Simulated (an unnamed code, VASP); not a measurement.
# As: VASP beside the unnamed code

Contents of INCAR:

```
SYSTEM = As
PREC     = Accurate       ! precision mode
ENCUT    = 510            ! plane-wave cutoff, eV
EDIFF    = 1E-7           ! SCF threshold, eV
ISMEAR   = -1             ! smearing method
SIGMA    = 0.1            ! smearing width, eV
LREAL    = .FALSE.        ! projectors in reciprocal space
LASPH    = .TRUE.         ! aspherical terms in the spheres
NELM     = 120            ! most SCF steps
ALGO     = Normal         ! electronic algorithm
ISIF     = 3              ! what is computed and relaxed
LWAVE    = .FALSE.        ! write WAVECAR
LCHARG   = .FALSE.        ! write CHGCAR
GGA      = RE             ! functional
IBRION   = 2              ! ionic algorithm
NSW      = 80             ! ionic steps
EDIFFG   = -0.01          ! ionic threshold
GGA_COMPAT= .FALSE.      
NELMIN   = 4
```

KPOINTS

```
Automatic mesh
0
G
  10 10 10
  0 0 0
```

File POSCAR:

```
As
1.0
    1.8807975058      1.0858789463      3.5140618606
   -1.8807975058      1.0858789463      3.5140618606
    0.0000000000     -2.1717578925      3.5140618606
As
2
Direct
    0.7740000000      0.7740000000      0.7740000000
    0.2260000000      0.2260000000      0.2260000000
```

Input for the unnamed code:

```yaml
crystal:
  lattice:
    - [1.8807975058, 1.0858789463, 3.5140618606]
    - [-1.8807975058, 1.0858789463, 3.5140618606]
    - [0.0, -2.1717578925, 3.5140618606]
  atoms:
    - { symbol: As, position: [0.774, 0.774, 0.774] }
    - { symbol: As, position: [0.226, 0.226, 0.226] }
hamiltonian:
  xc: revpbe
  pseudopotentials:
    kind: paw
    paw:
      As: "pseudopotentials/As.paw"
basis:
  ecutwfc: 420
  fft_grid_basis: typed
kpoints:
  mp_grid: { grid: [10, 10, 10], shift: [0, 0, 0] }
magnetization:
  spin_polarized: false
scf:
  occupations: { method: fermi_dirac, width: 0.1 }
relax:
  max_steps: 60
  f_tol: 0.01
  cell: {}
```

Alike in both runs: task relaxation of cell and atoms; functional revPBE; k mesh 10 × 10 × 10; occupations fermi-dirac, width 0.1 eV; no spin polarisation.

|  | VASP | unnamed code |
| --- | --- | --- |
| version | VASP 6.6.1 | unnamed code |
| potentials or method | VASP PAW PBE potentials, release 64 (As_d) | plane waves (420 eV) with PAW, scalar-relativistic |
| plane-wave cutoff (eV) | 510 | 420 |
| valence electrons in the cell | 30 | 30 |

```tsv
	VASP	unnamed code	unnamed code less VASP
relaxed volume (Å³/atom)	29.63	40.41	+10.781
relaxed length of the cell vector where the two differ most in proportion (Å)	5.541	7.368	+1.8270
```

VASP's potentials were made for PBE, not for revPBE. One of these differences is far larger than is usual between the two programs; its cause wasn't traced.

Noted on VASP's run: the volume moved by over 15 %.
